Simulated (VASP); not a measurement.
# Ta (I4/mmm) in VASP: a series of runs

Ta is run at these levels: r2SCAN; tasks: single point.

Program: VASP 6.6.1. These are calculated values, not measurements. Logs are shortened: lines on timing, memory, paths and dates and some standing lists are left out, and cuts for length are marked.

### Step 1. The cell of the first run

Symmetry: I4/mmm, No. 139, tetragonal system. The conventional cell has a = 3.303 Å, b = 3.303 Å, c = 3.674 Å, α = 90.00°, β = 90.00°, γ = 90.00°. Ta (site symmetry 4/mmm) has 14 Ta at 2.97 to 3.67 Å within 3.9 Å.

### Step 2. Single point, r2SCAN (strain +0.1125 x Voigt [0, 0, 1, 0, 0, 0])

File POSCAR:

```
Ta
1.0
   -1.6512800000      1.6512800000      1.8370490000
    1.6512800000     -1.6512800000      1.8370490000
    1.6512800000      1.6512800000     -1.8370490000
Ta
1
Direct
    0.0000000000      0.0000000000      0.0000000000
```

File INCAR.step1:

```
PREC = Accurate
ENCUT = 520
ISMEAR = 0
SIGMA = 0.15
LREAL = False
LASPH = True
NELM = 100
NBANDS = 12
GGA = PE
ALGO = Normal
EDIFF = 1E-4
LWAVE = True
LCHARG = False
```

File INCAR.step2:

```
PREC = Accurate
ENCUT = 520
EDIFF = 1E-6
ISMEAR = 0
SIGMA = 0.15
LREAL = False
LASPH = True
NELM = 100
ALGO = Normal
ISIF = 2
LWAVE = False
LCHARG = False
METAGGA = R2SCAN
LMIXTAU = True
NBANDS = 12
ISTART = 1
```

File KPOINTS:

```
regular mesh
0
Gamma
  20 20 20
```

Potentials or basis: VASP PAW PBE potentials, release 64 (Ta_pv).

Run with:

```
> cat potpaw_PBE.64/Ta_pv/POTCAR > POTCAR
> cp INCAR.step1 INCAR
> mpirun -np 1 vasp_std > vasp.out
> cp INCAR.step2 INCAR
> mpirun -np 1 vasp_std > vasp.out
```

OUTCAR:

```text
PREC = Accurate
   ENCUT = 520
   EDIFF = 1E-6
   ISMEAR = 0
   LREAL = False
   LASPH = True
   NELM = 100
   ISIF = 2
   METAGGA = R2SCAN
   ISTART = 1

 ion  position               nearest neighbor table
   1  0.000  0.000  0.000-

  LATTYP: Found a body centered tetragonal cell.
 ALAT       =     3.3025600000
 C/A-ratio  =     1.1125000000

  Lattice vectors:

 A1 = (  -1.6512800000,   1.6512800000,   1.8370490000)
 A2 = (   1.6512800000,  -1.6512800000,   1.8370490000)
 A3 = (   1.6512800000,   1.6512800000,  -1.8370490000)

Analysis of symmetry for initial positions (statically):
=====================================================================
 Subroutine PRICEL returns:
 Original cell was already a primitive cell.

 Routine SETGRP: Setting up the symmetry group for a
 body centered tetragonal supercell.

 Subroutine GETGRP returns: Found 16 space group operations
 (whereof 16 operations were pure point group operations)
 out of a pool of 16 trial point group operations.

The static configuration has the point symmetry D_4h.

Analysis of symmetry for dynamics (positions and initial velocities):
=====================================================================
 Subroutine PRICEL returns:
 Original cell was already a primitive cell.

 Routine SETGRP: Setting up the symmetry group for a
 body centered tetragonal supercell.

 Subroutine GETGRP returns: Found 16 space group operations
 (whereof 16 operations were pure point group operations)
 out of a pool of 16 trial point group operations.

The dynamic configuration has the point symmetry D_4h.

 Subroutine INISYM returns: Found 16 space group operations
 (whereof 16 operations are pure point group operations),
 and found     1 'primitive' translations

----------------------------------------------------------------------------------------

                                     Primitive cell

  volume of cell :      20.0365

  direct lattice vectors                    reciprocal lattice vectors
    -1.651280000  1.651280000  1.837049000     0.000000000  0.302795407  0.272175647
     1.651280000 -1.651280000  1.837049000     0.302795407  0.000000000  0.272175647
     1.651280000  1.651280000 -1.837049000     0.302795407  0.302795407  0.000000000

  length of vectors
     2.971228753  2.971228753  2.971228753     0.407142041  0.407142041  0.428217371

  position of ions in fractional coordinates (direct lattice)
     0.000000000  0.000000000  0.000000000

  ion indices of the primitive-cell ions
   primitive index   ion index
                 1           1

----------------------------------------------------------------------------------------

 KPOINTS: regular mesh

Automatic generation of k-mesh.
 Grid dimensions read from file:
 generate k-points for:   20   20   20

 Generating k-lattice:

  Cartesian coordinates                     Fractional coordinates (reciprocal lattice)
     0.000000000  0.015139770  0.013608782     0.050000000  0.000000000  0.000000000
     0.015139770  0.000000000  0.013608782     0.000000000  0.050000000  0.000000000
     0.015139770  0.015139770  0.000000000     0.000000000  0.000000000  0.050000000

  Length of vectors
     0.020357102  0.020357102  0.021410869

  Shift w.r.t. Gamma in fractional coordinates (k-lattice)
     0.000000000  0.000000000  0.000000000

 Subroutine IBZKPT returns following result:
 ===========================================

 Found    641 irreducible k-points:

 Following reciprocal coordinates:
            Coordinates               Weight
  0.000000  0.000000  0.000000      1.000000
  0.050000  0.000000 -0.000000      8.000000
  0.100000  0.000000 -0.000000      8.000000
  0.150000  0.000000 -0.000000      8.000000
  0.200000  0.000000 -0.000000      8.000000
  0.250000  0.000000 -0.000000      8.000000
[... 16 lines left out ...]
 -0.400000  0.050000  0.000000     16.000000
 -0.350000  0.050000  0.000000     16.000000
 [... further k-points ...]
   k-points           NKPTS =    641   k-points in BZ     NKDIM =    641   number of bands    NBANDS=     12
   number of dos      NEDOS =    301   number of ions     NIONS =      1
   total plane-waves  NPLWV =  13824
   dimension x,y,z NGX =    24 NGY =   24 NGZ =   24
   dimension x,y,z NGXF=    48 NGYF=   48 NGZF=   48
   ions per type =               1
   NGX,Y,Z   is equivalent  to a cutoff of  13.43, 13.43, 13.43 a.u.
   NGXF,Y,Z  is equivalent  to a cutoff of  26.86, 26.86, 26.86 a.u.
 SYSTEM =  unknown system
   PREC   = accura    normal or accurate (medium, high low for compatibility)
   ISTART =      1    job   : 0-new  1-cont  2-samecut
   ICHARG =      0    charge: 1-file 2-atom 10-const
   ISPIN  =      1    spin polarized calculation?
   LNONCOLLINEAR =      F non collinear calculations
   LSORBIT =      F    spin-orbit coupling
   LASPH  =      T    aspherical Exc in radial PAW
   ENCUT  =  520.0 eV  38.22 Ry    6.18 a.u.   5.52  5.52  5.52*2*pi/ulx,y,z
   NELM   =    100;   NELMIN=  2; NELMDL=  0     # of ELM steps
   EDIFF  = 0.1E-05   stopping-criterion for ELM
   LREAL  =      F    real-space projection
   EDIFFG = 0.1E-04   stopping-criterion for IOM
   NSW    =      0    number of steps for IOM
   IBRION =     -1    ionic relax: 0-MD 1-quasi-New 2-CG
   NFREE  =      0    steps in history (QN), initial steepest desc. (CG)
   ISIF   =      2    stress and relaxation
   ISYM   =      2    0-nonsym 1-usesym 2-fastsym
   POTIM  = 0.5000    time-step for ionic-motion
   TEBEG  =    0.0;   TEEND  =   0.0 temperature during run
   PSTRESS=    0.0 pullay stress
   NELECT =      11.0000    total number of electrons
   NUPDOWN=      -1.0000    fix difference up-down
   EMIN   =  10.00;   EMAX   =-10.00  energy-range for DOS
   EFERMI =   0.00;   METHOD = LEGACY
   ISMEAR =     0;   SIGMA  =   0.15  broadening in eV -4-tet -1-fermi 0-gaus
   EFERMI_NEDOS =   21; number of points for ismear=-14 and -15
   IALGO  =     38    algorithm
   IMIX   =      4    mixing-type and parameters
     AMIX     =   0.40;   BMIX     =  1.00
     AMIX_MAG =   1.60;   BMIX_MAG =  1.00
  volume/ion in A,a.u.               =      20.04       135.21
  Fermi-wavevector in a.u.,A,eV,Ry     =   1.340494  2.533167 24.448652  1.796925
  Thomas-Fermi vector in A             =   2.468803
   LORBIT       =      0    0 simple, 1 ext, 2 COOP (PROOUT), +10 PAW based schemes
   METAGGA = R2SCAN    functional components
   LHFCALC =     F    Hartree Fock is set to
   AEXX    =    0.0000 exact exchange contribution
   IVDW    =     0    specifies the selected vdW correction
   LEPSILON=     F    determine dielectric tensor
   LRPA    =     F    only Hartree local field effects (RPA)
 non-spin polarized calculation
 Gauss-broadening in eV      SIGMA  =   0.15
  energy-cutoff  :      520.00
  volume of cell :       20.04
 maximum number of plane-waves:       556
 NGX is ok and might be reduce to    24

 number of electron      11.0000001 magnetization

 Free energy of the ion-electron system (eV)
  ---------------------------------------------------
  ext. energy  EPLUGINS =         0.00000000
  ---------------------------------------------------
  free energy    TOTEN  =       -48.44370805 eV

  energy without entropy =      -48.42769149  energy(sigma->0) =      -48.43569977

 E-fermi :   4.5539     XC(G=0): -13.1643

 val. band max:        4.5506347303   @ k =   0.1500   0.1000   0.0500
 cond. band min:       4.5540513212   @ k =   0.3500   0.3500   0.1500
 fundamental gap:      0.0034165909
 Fermi energy:         4.5539380141

 k-point     1 :       0.0000    0.0000    0.0000
  band No.  band energies     occupation
      1     -30.1748      2.00000
      2     -30.1658      2.00000
      3     -30.1658      2.00000
      4      -3.4082      2.00000
      5       5.0252      0.00001
      6       5.0252      0.00001
      7       6.2237      0.00000
      8       7.5473      0.00000
      9       9.0841      0.00000
     10      16.0979      0.00000
     11      18.6767      0.00000
     12      20.5006      0.00000

 k-point     2 :       0.0500    0.0000   -0.0000
  band No.  band energies     occupation
      1     -30.1936      2.00000
      2     -30.1720      2.00000
      3     -30.1698      2.00000
      4      -3.3082      2.00000
      5       5.0106      0.00002
      6       5.0538      0.00000
      7       6.2276      0.00000
      8       7.4905      0.00000
      9       9.0339      0.00000
     10      16.0979      0.00000
     11      18.8715      0.00000
     12      20.5933      0.00000

 k-point     3 :       0.1000    0.0000   -0.0000
  band No.  band energies     occupation
      1     -30.2586      2.00000
      2     -30.1899      2.00000
      3     -30.1705      2.00000
      4      -3.0148      2.00000
      5       4.9487      0.00020
      6       5.0844      0.00000
      7       6.3034      0.00000
      8       7.3599      0.00000
      9       8.9153      0.00000
     10      16.0977      0.00000
     11      19.3654      0.00000
     12      20.7823      0.00000
[... 286 lines left out ...]
 k-point    23 :      -0.4000    0.0500    0.0000
  band No.  band energies     occupation
      1     -30.9213      2.00000
      2     -30.3819      2.00000
      3     -30.1842      2.00000
      4       0.1489      2.00000
      5       3.9351      2.00000
      6       4.4411      1.71277
      7       7.3929      0.00000
      8       9.2672      0.00000
      9      10.0944      0.00000
     10      16.0545      0.00000
     11      16.3996      0.00000
     12      17.8180      0.00000

 k-point    24 :      -0.3500    0.0500    0.0000
  band No.  band energies     occupation
      1     -30.8191      2.00000
      2     -30.3496      2.00000
      3     -30.1848      2.00000
      4      -0.2571      2.00000
      5       4.1361      1.99992
      6       4.1986      1.99919
      7       7.3531      0.00000
      8       9.0154      0.00000
      9       9.2458      0.00000
     10      16.0907      0.00000
     11      17.4928      0.00000
     12      18.6955      0.00000

 [... further k-points ...]
[... 5 lines left out ...]
  --------------------------------------------------------------------------------------
  -------------------------------------------------------------------------------------
  Total       -1.7357416     -1.7357416     -2.5809265      0.0000000      0.0000000      0.0000000
  in kB     -138.7948874   -138.7948874   -206.3783034      0.0000000      0.0000000      0.0000000
  external PRESSURE =    -161.3226928 kB  Pullay stress =       0.0000000 kB

 VOLUME and BASIS-vectors are now :
 -----------------------------------------------------------------------------
  energy-cutoff  :      520.00
  volume of cell :       20.04
      direct lattice vectors                 reciprocal lattice vectors
    -1.651280000  1.651280000  1.837049000     0.000000000  0.302795407  0.272175647
     1.651280000 -1.651280000  1.837049000     0.302795407  0.000000000  0.272175647
     1.651280000  1.651280000 -1.837049000     0.302795407  0.302795407  0.000000000

 POSITION                                       TOTAL-FORCE (eV/Angst)
 -----------------------------------------------------------------------------------
      0.00000      0.00000      0.00000         0.000000     -0.000000      0.000000
 -----------------------------------------------------------------------------------
    total drift:                               -0.000000      0.000000      0.000000

  FREE ENERGIE OF THE ION-ELECTRON SYSTEM (eV)
  ---------------------------------------------------
  free  energy   TOTEN  =       -48.4437080532 eV

  energy  without entropy=      -48.4276914895  energy(sigma->0) =      -48.43569977
```

It took 7.6 min on 1 thread of Oxide Virtual Turin-like, shared host; peak memory 0.23 GiB.

Results:

```yaml
Free_energy: -48.4437 eV
Pressure: -16.1 GPa
Band_gap_on_the_k_mesh: zero (an odd number of electrons rules out a gap without spin polarisation)
```

Stress tensor (GPa, compression positive):
```
-13.88   0.00   0.00
  0.00 -13.88   0.00
  0.00   0.00 -20.64
```

Caveat: the cell differs from its parent crystal (strain +0.1125 x Voigt [0, 0, 1, 0, 0, 0]); the stress differs along the axes, from -21 to -14 GPa; the PAW data sets were made with another functional, which shifts forces and pressure a little; spin-orbit coupling is left out, which moves the levels of the heavy elements.

(Part 1 of 2 ends here.)
